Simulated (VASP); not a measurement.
# BeCdS4: single point with PBE

BeCdS4:

```
Be Cd S
1.0
    -2.24123    0.01085    4.62769
    -3.70583   -3.65804    0.00060
     5.15800   -7.29311    4.58672
Be Cd S
2 2 8
Direct
  0.68469 0.62967 0.31477
  0.18498 0.63003 0.81494
  0.01200 0.97574 0.48767
  0.51237 0.97639 0.98756
  0.29553 0.57272 0.01620
  0.79517 0.57228 0.51596
  0.91273 0.76981 0.13737
  0.41271 0.76982 0.63731
  0.56588 0.27387 0.38467
  0.06621 0.27418 0.88476
  0.40245 0.03006 0.28558
  0.90285 0.03030 0.78566
```

```yaml
Program: VASP 6.6.1
Task: single point
Functional: PBE
Potentials_or_basis: VASP PAW PBE potentials, release 64 (Be, Cd_sv_GW, S)
Cutoff: 630 eV
k_mesh: 4 × 4 × 2
Occupations: gaussian, width 0.1 eV
Spin: no spin polarisation
Dipole_correction: no
Further_INCAR_settings: ALGO = Normal; EDIFF = 1e-06; NBANDS = 58
```

| Quantity | Value |
| --- | --- |
| Pressure | -0.2 GPa |
| Largest force | 0.090 eV/Å |
| Band gap on the k mesh | 1.21 eV |

Forces in eV/Å, atoms in the order of the input:
```
Be  -0.001 -0.003 -0.003
Be   0.001 -0.001  0.000
Cd  -0.003  0.015 -0.001
Cd   0.004  0.011  0.000
S    0.020 -0.063 -0.039
S    0.022 -0.073 -0.032
S   -0.036  0.062  0.052
S   -0.035  0.065  0.051
S    0.035  0.063 -0.049
S    0.035  0.061 -0.050
S   -0.019 -0.068  0.035
S   -0.024 -0.069  0.035
```

Stress tensor (GPa, compression positive):
```
-0.12  0.00  0.10
 0.00 -0.29 -0.02
 0.10 -0.02 -0.18
```

Levels at points of the mesh, in eV from the valence-band top:
| k point | band 44 | band 45 | band 46 | band 47 | band 48 | band 49 |
| --- | --- | --- | --- | --- | --- | --- |
| (0.00, 0.00, 0.00) | -1.18 | -0.67 | -0.64 | 1.68 | 1.84 | 2.82 |
| (0.50, 0.00, 0.00) | -0.56 | -0.39 | -0.39 | 2.12 | 2.12 | 2.68 |
| (0.00, 0.50, 0.00) | -0.66 | -0.56 | -0.17 | 1.67 | 1.82 | 2.48 |
| (0.50, 0.50, 0.00) | -0.77 | 0.00 | 0.00 | 2.55 | 2.55 | 2.74 |
| (0.00, 0.00, 0.50) | -1.35 | -0.79 | -0.79 | 2.00 | 2.00 | 2.46 |
| (0.50, 0.00, 0.50) | -0.69 | -0.43 | -0.12 | 1.64 | 2.49 | 2.72 |
| (0.00, 0.50, 0.50) | -0.84 | -0.39 | -0.39 | 1.79 | 1.79 | 2.16 |
| (0.50, 0.50, 0.50) | -0.43 | -0.25 | -0.11 | 2.57 | 2.69 | 2.72 |

It took 7.7 min on 1 thread of Intel(R) Xeon(R) Platinum 8488C (Sapphire Rapids), on a shared host, peak memory 0.6 GiB.

A k mesh can miss the band edges.
